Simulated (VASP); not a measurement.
Write the native input for VASP 6.6.1 that does the following.

```yaml
Task: single point
Functional: PBE
Potentials_or_basis: VASP PAW PBE potentials, release 64 (Cs_sv, Tl_d)
Cutoff: 520 eV
k_mesh: 6 × 6 × 4
Occupations: gaussian, width 0.2 eV
Spin: no spin polarisation
Dipole_correction: no
Further_INCAR_settings: ALGO = Fast; EDIFF = 1e-06; NBANDS = 30
```

The structure of CsTl lies in POSCAR:

```
CsTl
1.0
   -0.0046360855      4.6736137772     -0.0066905852
   -0.0078873665     -0.0068735614      4.6309793463
    9.3918534018     -0.0089756023     -0.0149843025
Cs Tl
2 2
Direct
    0.5010239479      0.5004709341      0.2495136805
    0.4999314325      0.4995153794      0.7501064495
   -0.0007474572     -0.0017090941     -0.0021075056
   -0.0002079232      0.0017227807      0.5024873756
```

These files were run (other wordings do the same):

INCAR

```
SYSTEM = CsTl
PREC = Accurate ; ENCUT = 520
EDIFF = 1E-6 ; ISMEAR = 0
SIGMA = 0.2 ; LREAL = .False.
LASPH = .True. ; NELM = 60
ALGO = Fast ; ISIF = 2
LWAVE = .False. ; LCHARG = .True.
GGA = PE ; LELF = .True.
LVHAR = .True. ; NBANDS = 30
```

KPOINTS

```
Automatic mesh
0
Gamma
  6 6 4
  0 0 0
```

Potentials or basis: VASP PAW PBE potentials, release 64 (Cs_sv, Tl_d).

The run is started by

```sh
$ cat potpaw_PBE.64/Cs_sv/POTCAR potpaw_PBE.64/Tl_d/POTCAR > POTCAR
$ mpirun -np 1 vasp_std > vasp.out
```

It gave:

| Property | Result |
| --- | --- |
| Pressure | 0.0 GPa |
| Largest force | 0.009 eV/Å |
| Band gap on the k mesh | zero (bands 22 and 23 overlap by 2.24 eV) |

Caveat: spin-orbit coupling is left out, which moves the levels of the heavy elements.

Run time: 3.5 min on 1 thread of Intel(R) Xeon(R) Platinum 8488C (Sapphire Rapids), on a shared host, peak memory 0.55 GiB.
